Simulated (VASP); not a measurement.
# Si4C3 (P6/mmm) in VASP: further runs

The runs below take Si4C3 through single point, relaxation of cell and atoms, with PBE.

All numbers are computed with VASP 6.6.1; they aren't measurements. Logs are shortened: lines on timing, memory, paths and dates and some standing lists are left out, and cuts for length are marked.

## (1) The cell of the first run

Symmetry: P6/mmm, No. 191, hexagonal system. Conventional cell: a = 5.067 Å, b = 5.067 Å, c = 3.793 Å, α = 90.00°, β = 90.00°, γ = 120.00°. Within 2.6 Å of Si (site symmetry mmm) lie 2 C at 1.90 Å and 6 Si at 2.53 Å. Si (site symmetry 6/mmm) has 6 Si at 2.53 Å and 12 C at 3.16 Å within 3.3 Å. Within 2.6 Å of C (site symmetry mmm) lie 2 Si at 1.90 Å and 4 C at 2.53 Å.

The cell was generated, and may not be a known phase.

## (2) Single point, PBE

INCAR

```
SYSTEM = Si4C3
  PREC = Accurate
  ENCUT = 600
  EDIFF = 1E-6
  ISMEAR = 0
  SIGMA = 0.2
  LREAL = .False.
  LASPH = .True.
  NELM = 120
  ALGO = Normal
  ISIF = 2
  LWAVE = .False.
  LCHARG = .True.
  GGA = PE
  LELF = .True.
  LVHAR = .True.
  NBANDS = 23
  GGA_COMPAT = .False.
```

KPOINTS

```
regular mesh
0
Gamma
  4 4 3
  0 0 0
```

POSCAR

```
Si4C3
1.0
    5.0667679305     -0.0000000030      0.0000000000
   -2.5333839627      4.3879497443      0.0000000000
    0.0000000000      0.0000000000      3.7925168993
Si C
4 3
Direct
    0.5000000000      0.0000000000      0.0000000000
    0.0000000000      0.5000000000      0.0000000000
    0.5000000000      0.5000000000      0.0000000000
    0.0000000000      0.0000000000      0.0000000000
    0.5000000000      0.0000000000      0.5000000000
    0.0000000000      0.5000000000      0.5000000000
    0.5000000000      0.5000000000      0.5000000000
```

Potentials or basis: VASP PAW PBE potentials, release 64 (Si, C).

The run is started by

```sh
$ cat potpaw_PBE.64/Si/POTCAR potpaw_PBE.64/C/POTCAR > POTCAR
$ mpirun -np 1 vasp_std > vasp.out
```

OUTCAR:

```text
SYSTEM = Si4C3
   PREC = Accurate
   ENCUT = 600
   EDIFF = 1E-6
   ISMEAR = 0
   LREAL = .False.
   LASPH = .True.
   NELM = 120
   ISIF = 2
   GGA = PE

 ion  position               nearest neighbor table
   1  0.500  0.000  0.000-   5 1.90   5 1.90   2 2.53   2 2.53   3 2.53   3 2.53   4 2.53   4 2.53

   2  0.000  0.500  0.000-   6 1.90   6 1.90   1 2.53   1 2.53   4 2.53   4 2.53   3 2.53   3 2.53

   3  0.500  0.500  0.000-   7 1.90   7 1.90   4 2.53   4 2.53   1 2.53   1 2.53   2 2.53   2 2.53

   4  0.000  0.000  0.000-   3 2.53   3 2.53   2 2.53   2 2.53   1 2.53   1 2.53
   5  0.500  0.000  0.500-   1 1.90   1 1.90
   6  0.000  0.500  0.500-   2 1.90   2 1.90
   7  0.500  0.500  0.500-   3 1.90   3 1.90

  LATTYP: Found a hexagonal cell.
 ALAT       =     5.0667679305
 C/A-ratio  =     0.7485081123

  Lattice vectors:

 A1 = (   5.0667679305,  -0.0000000030,   0.0000000000)
 A2 = (  -2.5333839627,   4.3879497443,   0.0000000000)
 A3 = (   0.0000000000,   0.0000000000,   3.7925168993)

Analysis of symmetry for initial positions (statically):
=====================================================================
 Subroutine PRICEL returns:
 Original cell was already a primitive cell.

 Routine SETGRP: Setting up the symmetry group for a
 hexagonal supercell.

 Subroutine GETGRP returns: Found 24 space group operations
 (whereof 24 operations were pure point group operations)
 out of a pool of 24 trial point group operations.

The static configuration has the point symmetry D_6h.

Analysis of symmetry for dynamics (positions and initial velocities):
=====================================================================
 Subroutine PRICEL returns:
 Original cell was already a primitive cell.

 Routine SETGRP: Setting up the symmetry group for a
 hexagonal supercell.

 Subroutine GETGRP returns: Found 24 space group operations
 (whereof 24 operations were pure point group operations)
 out of a pool of 24 trial point group operations.

The dynamic configuration has the point symmetry D_6h.

 Subroutine INISYM returns: Found 24 space group operations
 (whereof 24 operations are pure point group operations),
 and found     1 'primitive' translations

----------------------------------------------------------------------------------------

                                     Primitive cell

  volume of cell :      84.3180

  direct lattice vectors                    reciprocal lattice vectors
     5.066767931 -0.000000003  0.000000000     0.197364477  0.113948434  0.000000000
    -2.533383963  4.387949744  0.000000000     0.000000000  0.227896867  0.000000000
     0.000000000  0.000000000  3.792516899     0.000000000  0.000000000  0.263677138

  length of vectors
     5.066767931  5.066767930  3.792516899     0.227896867  0.227896867  0.263677138

  position of ions in fractional coordinates (direct lattice)
     0.500000000  1.000000000  0.000000000
     0.000000000  0.500000000  0.000000000
     0.500000000  0.500000000  0.000000000
     0.000000000  0.000000000  0.000000000
     0.500000000  1.000000000  0.500000000
     0.000000000  0.500000000  0.500000000
     0.500000000  0.500000000  0.500000000

  ion indices of the primitive-cell ions
   primitive index   ion index
                 1           1
                 2           2
                 3           3
                 4           4
                 5           5
                 6           6
                 7           7

----------------------------------------------------------------------------------------

 KPOINTS: regular mesh

Automatic generation of k-mesh.
 Grid dimensions read from file:
 generate k-points for:    4    4    3

 Generating k-lattice:

  Cartesian coordinates                     Fractional coordinates (reciprocal lattice)
     0.049341119  0.028487108  0.000000000     0.250000000  0.000000000  0.000000000
     0.000000000  0.056974217  0.000000000    -0.000000000  0.250000000  0.000000000
     0.000000000  0.000000000  0.087892379     0.000000000  0.000000000  0.333333333

  Length of vectors
     0.056974217  0.056974217  0.087892379

  Shift w.r.t. Gamma in fractional coordinates (k-lattice)
     0.000000000  0.000000000  0.000000000

 Subroutine IBZKPT returns following result:
 ===========================================

 Found      8 irreducible k-points:

 Following reciprocal coordinates:
            Coordinates               Weight
  0.000000  0.000000  0.000000      1.000000
  0.250000 -0.000000  0.000000      6.000000
  0.500000 -0.000000  0.000000      3.000000
  0.250000  0.250000  0.000000      6.000000
  0.000000  0.000000  0.333333      2.000000
  0.250000 -0.000000  0.333333     12.000000
  0.500000 -0.000000  0.333333      6.000000
  0.250000  0.250000  0.333333     12.000000
   k-points           NKPTS =      8   k-points in BZ     NKDIM =      8   number of bands    NBANDS=     23
   number of dos      NEDOS =    301   number of ions     NIONS =      7
   total plane-waves  NPLWV =  48000
   dimension x,y,z NGX =    40 NGY =   40 NGZ =   30
   dimension x,y,z NGXF=    80 NGYF=   80 NGZF=   60
   ions per type =               4   3
   NGX,Y,Z   is equivalent  to a cutoff of  13.12, 13.12, 13.15 a.u.
   NGXF,Y,Z  is equivalent  to a cutoff of  26.25, 26.25, 26.30 a.u.
 SYSTEM =  Si4C3
   PREC   = accura    normal or accurate (medium, high low for compatibility)
   ISTART =      0    job   : 0-new  1-cont  2-samecut
   ICHARG =      2    charge: 1-file 2-atom 10-const
   ISPIN  =      1    spin polarized calculation?
   LNONCOLLINEAR =      F non collinear calculations
   LSORBIT =      F    spin-orbit coupling
   LASPH  =      T    aspherical Exc in radial PAW
   ENCUT  =  600.0 eV  44.10 Ry    6.64 a.u.  10.12 10.12  7.57*2*pi/ulx,y,z
   NELM   =    120;   NELMIN=  2; NELMDL= -5     # of ELM steps
   EDIFF  = 0.1E-05   stopping-criterion for ELM
   LREAL  =      F    real-space projection
   EDIFFG = 0.1E-04   stopping-criterion for IOM
   NSW    =      0    number of steps for IOM
   IBRION =     -1    ionic relax: 0-MD 1-quasi-New 2-CG
   NFREE  =      0    steps in history (QN), initial steepest desc. (CG)
   ISIF   =      2    stress and relaxation
   ISYM   =      2    0-nonsym 1-usesym 2-fastsym
   POTIM  = 0.5000    time-step for ionic-motion
   TEBEG  =    0.0;   TEEND  =   0.0 temperature during run
   PSTRESS=    0.0 pullay stress
   NELECT =      28.0000    total number of electrons
   NUPDOWN=      -1.0000    fix difference up-down
   EMIN   =  10.00;   EMAX   =-10.00  energy-range for DOS
   EFERMI =   0.00;   METHOD = LEGACY
   ISMEAR =     0;   SIGMA  =   0.20  broadening in eV -4-tet -1-fermi 0-gaus
   EFERMI_NEDOS =   21; number of points for ismear=-14 and -15
   IALGO  =     38    algorithm
   IMIX   =      4    mixing-type and parameters
     AMIX     =   0.40;   BMIX     =  1.00
     AMIX_MAG =   1.60;   BMIX_MAG =  1.00
  volume/ion in A,a.u.               =      12.05        81.29
  Fermi-wavevector in a.u.,A,eV,Ry     =   1.133672  2.142330 17.486376  1.285212
  Thomas-Fermi vector in A             =   2.270375
   LORBIT       =      0    0 simple, 1 ext, 2 COOP (PROOUT), +10 PAW based schemes
   GGA     = PE    functional components
   LHFCALC =     F    Hartree Fock is set to
   AEXX    =    0.0000 exact exchange contribution
   IVDW    =     0    specifies the selected vdW correction
   LEPSILON=     F    determine dielectric tensor
   LRPA    =     F    only Hartree local field effects (RPA)
 non-spin polarized calculation
 Gauss-broadening in eV      SIGMA  =   0.20
  energy-cutoff  :      600.00
  volume of cell :       84.32
 maximum number of plane-waves:      2844
   NGX = 21   NGY = 21   NGZ = 15

 number of electron      28.0000001 magnetization

 Free energy of the ion-electron system (eV)
  ---------------------------------------------------
  ext. energy  EPLUGINS =         0.00000000
  ---------------------------------------------------
  free energy    TOTEN  =       -38.19574013 eV

  energy without entropy =      -38.11635864  energy(sigma->0) =      -38.15604939

 E-fermi :   8.0551     XC(G=0): -11.0922

 val. band max:        8.0387763393   @ k =   0.2500  -0.0000   0.3333
 cond. band min:       8.1072442902   @ k =   0.5000  -0.0000   0.0000
 fundamental gap:      0.0684679509
 Fermi energy:         8.0550828736

 k-point     1 :       0.0000    0.0000    0.0000
  band No.  band energies     occupation
      1      -7.2744      2.00000
      2      -2.5505      2.00000
      3      -2.5505      2.00000
      4       0.2063      2.00000
      5       0.5675      2.00000
      6       1.2545      2.00000
[... 15 lines left out ...]
     22      13.5285      0.00000
     23      13.5285      0.00000

 k-point     2 :       0.2500   -0.0000    0.0000
  band No.  band energies     occupation
      1      -6.8830      2.00000
      2      -3.8266      2.00000
      3      -2.7910      2.00000
      4      -0.5910      2.00000
      5       1.5454      2.00000
      6       1.6539      2.00000
[... 15 lines left out ...]
     22      13.9016      0.00000
     23      14.2092      0.00000

 k-point     3 :       0.5000   -0.0000    0.0000
  band No.  band energies     occupation
      1      -6.0427      2.00000
      2      -5.2459      2.00000
      3      -2.9878      2.00000
      4      -1.0062      2.00000
      5       2.0976      2.00000
      6       2.6408      2.00000
[... 15 lines left out ...]
     22      13.6112      0.00000
     23      13.9947      0.00000
[... 79 lines left out ...]
 k-point     7 :       0.5000   -0.0000    0.3333
  band No.  band energies     occupation
      1      -5.0610      2.00000
      2      -4.2871      2.00000
      3      -2.1638      2.00000
      4      -2.0942      2.00000
      5      -1.7214      2.00000
      6       0.4422      2.00000
[... 15 lines left out ...]
     22      13.2154      0.00000
     23      13.9115      0.00000

 k-point     8 :       0.2500    0.2500    0.3333
  band No.  band energies     occupation
      1      -5.1706      2.00000
      2      -3.9179      2.00000
      3      -2.8122      2.00000
      4      -2.1744      2.00000
      5      -0.9530      2.00000
      6      -0.5600      2.00000
[... 15 lines left out ...]
     22      14.3615      0.00000
     23      14.4178      0.00000

------------------------ aborting loop because EDIFF is reached ----------------------------------------

  FORCE on cell =-STRESS in cart. coord.  units (eV):
  Direction    XX          YY          ZZ          XY          YZ          ZX
  --------------------------------------------------------------------------------------
  -------------------------------------------------------------------------------------
  Total       -0.1024375     -0.1024375     -0.3243525      0.0000000      0.0000000      0.0000000
  in kB       -1.9464767     -1.9464767     -6.1632192      0.0000000      0.0000000      0.0000000
  external PRESSURE =      -3.3520575 kB  Pullay stress =       0.0000000 kB

 VOLUME and BASIS-vectors are now :
 -----------------------------------------------------------------------------
  energy-cutoff  :      600.00
  volume of cell :       84.32
      direct lattice vectors                 reciprocal lattice vectors
     5.066767931 -0.000000003  0.000000000     0.197364477  0.113948434  0.000000000
    -2.533383963  4.387949744  0.000000000     0.000000000  0.227896867  0.000000000
     0.000000000  0.000000000  3.792516899     0.000000000  0.000000000  0.263677138

 POSITION                                       TOTAL-FORCE (eV/Angst)
 -----------------------------------------------------------------------------------
      2.53338     -0.00000      0.00000        -0.000000      0.000000      0.000000
     -1.26669      2.19397      0.00000         0.000000      0.000000      0.000000
      1.26669      2.19397      0.00000        -0.000000      0.000000      0.000000
      0.00000      0.00000      0.00000        -0.000000      0.000000      0.000000
      2.53338     -0.00000      1.89626         0.000000      0.000000      0.000000
     -1.26669      2.19397      1.89626        -0.000000      0.000000      0.000000
      1.26669      2.19397      1.89626        -0.000000      0.000000      0.000000
 -----------------------------------------------------------------------------------
    total drift:                               -0.000000      0.000000     -0.000000

  FREE ENERGIE OF THE ION-ELECTRON SYSTEM (eV)
  ---------------------------------------------------
  free  energy   TOTEN  =       -38.1957401285 eV

  energy  without entropy=      -38.1163586432  energy(sigma->0) =      -38.15604939
```

Wall time 17 s (1 thread of Intel Xeon (Emerald Rapids), shared host); peak memory 0.21 GiB.

Results:

```
Free energy            : -38.1957 eV
Pressure               : -0.3 GPa
Band gap on the k mesh : zero (bands 14 and 15 overlap by 0.33 eV)
```

Caveat: the k points lie up to 0.55 Å⁻¹ apart; semilocal functionals underestimate gaps, and a narrow one can read as zero.

## (3) Single point, PBE

This run uses another cell than the first one, of 15.94 Å³/atom.

INCAR

```
SYSTEM = Si4C3
PREC = Accurate
ENCUT = 600
EDIFF = 1E-6
ISMEAR = 0
SIGMA = 0.2
LREAL = .FALSE.
LASPH = .TRUE.
NELM = 120
ALGO = Normal
ISIF = 2
LWAVE = .FALSE.
LCHARG = .FALSE.
GGA = PE
NBANDS = 23
GGA_COMPAT = .FALSE.
```

KPOINTS

```
Automatic mesh
0
G
  4 4 3
  0 0 0
```

POSCAR

```
Si4C3
1.0
    6.0729210869     -0.0000000039      0.0000000000
   -3.0364605401      5.2593039384      0.0000000000
    0.0000000000      0.0000000000      3.4929658715
Si C
4 3
Direct
    0.5000000000      0.0000000000      0.0000000000
    0.0000000000      0.5000000000      0.0000000000
    0.5000000000      0.5000000000      0.0000000000
    0.0000000000      0.0000000000      0.5000000000
    0.3333333333      0.6666666667      0.0000000000
    0.6666666667      0.3333333333      0.0000000000
    0.0000000000      0.0000000000      0.0000000000
```

Potentials or basis: VASP PAW PBE potentials, release 64 (Si, C).

The run is started by

```sh
$ cat potpaw_PBE.64/Si/POTCAR potpaw_PBE.64/C/POTCAR > POTCAR
$ mpirun -np 1 vasp_std > vasp.out
```

It took 32 s on 1 thread of Intel Xeon (Emerald Rapids), shared host; peak memory 0.24 GiB.

The run converged. Its results:

| Quantity | Value |
| --- | --- |
| Free energy | -38.7026 eV |
| Pressure | 0.0 GPa |
| Band gap on the k mesh | zero (bands 14 and 15 overlap by 0.78 eV) |

Stress tensor (GPa, compression positive):
```
 0.19  0.00  0.00
 0.00  0.19  0.00
 0.00  0.00 -0.24
```

Levels at points of the mesh, in eV from the Fermi level:
```
           k point  band 12  band 13  band 14  band 15  band 16  band 17
(0.00, 0.00, 0.00)    -1.95    -1.32     0.41     1.86     1.86     2.49
(0.50, 0.00, 0.00)    -1.95    -1.34    -0.65     0.57     0.85     1.21
```

Caveat: the k points lie up to 0.60 Å⁻¹ apart, too coarse for converged energies and pressures of a metal; semilocal functionals underestimate gaps, and a narrow one can read as zero.

## (4) Relaxation of cell and atoms, PBE

This run uses another cell than the first one, of 14.39 Å³/atom.

INCAR

```
PREC     = Accurate       # precision mode
ENCUT    = 600            # plane-wave cutoff, eV
EDIFF    = 1E-7           # SCF threshold, eV
ISMEAR   = 0              # smearing method
SIGMA    = 0.2            # smearing width, eV
LREAL    = False          # projectors in reciprocal space
LASPH    = True           # aspherical terms in the spheres
NELM     = 120            # most SCF steps
ALGO     = Normal         # electronic algorithm
ISIF     = 3              # what is computed and relaxed
LWAVE    = False          # write WAVECAR
LCHARG   = False          # write CHGCAR
GGA      = PE             # functional
IBRION   = 2              # ionic algorithm
NSW      = 36             # ionic steps
EDIFFG   = -0.08          # ionic threshold
GGA_COMPAT= False        
NELMIN   = 4
```

KPOINTS

```
regular mesh
0
Gamma
  4 4 3
```

POSCAR

```
Si4C3
1.0
    4.4947838300      0.0000000000      0.0000000000
   -2.2473919100      3.8925969800      0.0000000000
    0.0000000000      0.0000000000      5.7561101600
Si C
4 3
Direct
    0.5000000000      0.0000000000      0.0000000000
    0.0000000000      0.5000000000      0.0000000000
    0.5000000000      0.5000000000      0.0000000000
    0.0000000000      0.0000000000      0.5000000000
    0.3333333300      0.6666666700      0.0000000000
    0.6666666700      0.3333333300      0.0000000000
    0.0000000000      0.0000000000      0.0000000000
```

The run is started by

```sh
$ cat potpaw_PBE.64/Si/POTCAR potpaw_PBE.64/C/POTCAR > POTCAR
$ mpirun -np 1 vasp_std > vasp.out
```

Run time: 6.1 min. Hardware: 1 thread of Intel Xeon (Emerald Rapids), shared host; peak memory 0.24 GiB.

Results (log left out):

| Item | Value |
| --- | --- |
| Free energy | -38.5943 eV |
| Relaxed volume | 15.80 Å³/atom |
| Relaxed cell | a = 6.052 Å, b = 6.052 Å, c = 3.488 Å, α = 90.00°, β = 90.00°, γ = 120.00° |
| Space group after relaxing (to 0.1 Å) | P6/mmm (No. 191) |
| Pressure after relaxing | 0.1 GPa |
| Band gap on the k mesh | zero (bands 14 and 15 overlap by 0.81 eV) |

Stress tensor (GPa, compression positive):
```
0.01 0.00 0.00
0.00 0.01 0.00
0.00 0.00 0.20
```

Final structure:
```yaml
crystal:
  lattice:
    - [6.05160, 0.00000, 0.00000]
    - [-3.02580, 5.24084, 0.00000]
    - [0.00000, 0.00000, 3.48771]
  atoms:
    - { symbol: Si, position: [0.50000, 0.00000, 0.00000] }
    - { symbol: Si, position: [0.00000, 0.50000, 0.00000] }
    - { symbol: Si, position: [0.50000, 0.50000, 0.00000] }
    - { symbol: Si, position: [0.00000, 0.00000, 0.50000] }
    - { symbol: C, position: [0.33333, 0.66667, 0.00000] }
    - { symbol: C, position: [0.66667, 0.33333, 0.00000] }
    - { symbol: C, position: [0.00000, 0.00000, 0.00000] }
```

Levels at points of the mesh, in eV from the Fermi level:
| k point | band 12 | band 13 | band 14 | band 15 | band 16 | band 17 |
| --- | --- | --- | --- | --- | --- | --- |
| (0.00, 0.00, 0.00) | -1.94 | -1.36 | 0.45 | 1.89 | 2.54 | 2.54 |
| (0.50, 0.00, 0.00) | -2.00 | -1.34 | -0.65 | 0.59 | 0.88 | 1.22 |

Caveat: the k points lie up to 0.60 Å⁻¹ apart in the final cell, too coarse for converged energies and pressures of a metal; a cell axis changed by over 15 % at a fixed basis, so the end point is rough.

(Continued in part 2 of 2.)

The gap in the log of VASP goes by the Fermi energy; the results here count the filled bands.